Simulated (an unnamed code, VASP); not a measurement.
Two plane-wave programs on GaSb

```xyz
2
Lattice="-1.6246 2.6941 2.7388 1.6246 -2.6941 2.7388 1.6246 2.6941 -2.7388" Properties=species:S:1:pos:R:3 pbc="T T T"
Ga    0.0000    0.0000    0.0000
Sb    0.0000    0.0000    2.7388
```

Change from the starting cell: strain +e along x and -e along y -0.0133, strain +e along z and -e/2 along x and y -0.0500.

Alike in both runs: task single point; functional PBE; k mesh 16 × 16 × 16; occupations gaussian, width 0.15 eV; no spin polarisation.

|  | VASP | unnamed code |
| --- | --- | --- |
| version | VASP 6.6.1 | unnamed code |
| potentials or method | VASP PAW PBE potentials, release 64 (Ga_d, Sb) | scalar-relativistic, plane waves, PAW |
| plane-wave cutoff (eV) | 520 | 420 |
| valence electrons in the cell | 18 | 28 |

The unnamed code gave:

| Property | Result |
| --- | --- |
| gap on the k mesh at the Fermi level (eV) | none |
| pressure (GPa) | 0.9 |
| traceless stress, the component that is largest in VASP (GPa) | 6.47 |

Q: Which values does VASP return?

A: gap on the k mesh at the Fermi level (eV): none; pressure (GPa): 0.9; traceless stress, the component that is largest in VASP (GPa): 6.55.

A gap of «none» marks a metal or a gap that the smearing closes. VASP's potentials hold 18 valence electrons a cell and the unnamed code's 28, so a difference there can come from the potentials and not from the codes.

Neither program's run includes spin-orbit coupling.

Time and hardware:

|  | VASP | unnamed code |
| --- | --- | --- |
| wall time | not given | 13 s |
| run on | 1 core | 2 threads |
| processor | Intel Xeon 8259CL | Intel Xeon Platinum 8488C (Sapphire Rapids) |
| launch command | `mpirun -np 1 vasp_std > vasp.out` | `dft run input.yaml --threads 2 --pin off --max-ram 4096MiB --backend cpu --events-out ev --progress --plain --runs-dir out` |

Each time is that of a single run on a shared host, so it is rough. A time includes anything else that the run computed. The unnamed code was a development build. These times show the scale of the cost.
